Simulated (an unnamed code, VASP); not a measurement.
# SrB3Pd2 in VASP and in the unnamed code

```
Sr B Pd
1.0
     2.89072   -4.23999    0.00000
     2.89072    4.23999    0.00000
     0.00000    0.00000    3.07765
Sr B Pd
1 3 2
Direct
  0.50000 0.50000 0.00000
  0.10632 0.89368 0.00000
  0.89368 0.10632 0.00000
  0.00000 0.00000 0.50000
  0.00000 0.50000 0.50000
  0.50000 0.00000 0.50000
```

Change from the starting cell: species swapped into the LaNi3Rh2 type (Cmmm, No. 65).

Alike in both runs: functional PBE; k mesh 4 × 4 × 4; occupations gaussian, width 0.2 eV; no spin polarisation.

The unnamed code relaxed the structure, and its values are those at the end. VASP's run is a single point on that final structure, the one shown.

|  | VASP | unnamed code |
| --- | --- | --- |
| version | VASP 6.6.1 | unnamed code |
| potentials or method | VASP PAW PBE potentials, release 64 (Sr_sv, B, Pd) | scalar-relativistic, plane waves, PAW |
| plane-wave cutoff (eV) | 520 | 420 |
| valence electrons in the cell | 39 | 55 |

VASP gave:

| Item | Value |
| --- | --- |
| gap on the k mesh at the Fermi level (eV) | none |
| pressure (GPa) | 0.6 |

Q: What did the unnamed code give for the same quantities?

A: gap on the k mesh at the Fermi level (eV): none; pressure (GPa): 0.3.

A gap of «none» marks a metal or a gap that the smearing closes. The functional is the same, so the differences come from potentials, cutoffs and numerics. VASP's potentials hold 39 valence electrons a cell and the unnamed code's 55, so a difference there can come from the potentials and not from the codes.

The k mesh is coarse, so the values compare programs but aren't converged.

Time and hardware:

- unnamed code: 27 s of wall time on 1 thread of an Arm Neoverse V2, started by `dft run input.yaml --threads 1 --pin off --max-ram 2560MiB --backend cpu --events-out ev --progress --plain --runs-dir out`.

Each run was timed once on a host shared with other jobs, which can slow it. The unnamed code's time covers its whole relaxation, of 8 steps. The unnamed code was a development build.
